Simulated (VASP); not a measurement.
Here is a VASP 6.6.1 calculation.

The input INCAR:

```
  PREC = Accurate
  ENCUT = 600
  EDIFF = 1E-6
  ISMEAR = 0
  SIGMA = 0.05
  LREAL = F
  LASPH = T
  NELM = 120
  ALGO = Normal
  ISIF = 2
  LWAVE = F
  LCHARG = T
  GGA = PE
  LELF = T
  LVHAR = T
  NBANDS = 11
  GGA_COMPAT = F
```

KPOINTS

```
regular mesh
0
Gamma
  8 8 8
```

File POSCAR:

```
MgS
1.0
    0.0000000000      2.6016500000      2.6796995000
    2.6016500000      0.0000000000      2.6796995000
    2.6016500000      2.6016500000      0.0000000000
Mg S
1 1
Direct
    0.0000000000      0.0000000000      0.0000000000
    0.5000000000      0.5000000000      0.5000000000
```

Potentials or basis: VASP PAW PBE potentials, release 64 (Mg, S).

Launch:

```sh
$ cat potpaw_PBE.64/Mg/POTCAR potpaw_PBE.64/S/POTCAR > POTCAR
$ mpirun -np 1 vasp_std > vasp.out
```

(1) What does it give for the band gap on the k mesh?

(2) Predict the pressure.

Answers

(1) 2.59 eV (least direct gap 3.40 eV).

(2) -1.2 GPa.

Caveat: the cell differs from its parent crystal (strain +0.000 along x and y, +0.030 along z).

Timing: the PBE single point behind this (2 atoms in its input) needed 21 s of wall time on one MPI rank of Intel Xeon Platinum 8375C (Ice Lake). The host was shared with other jobs.
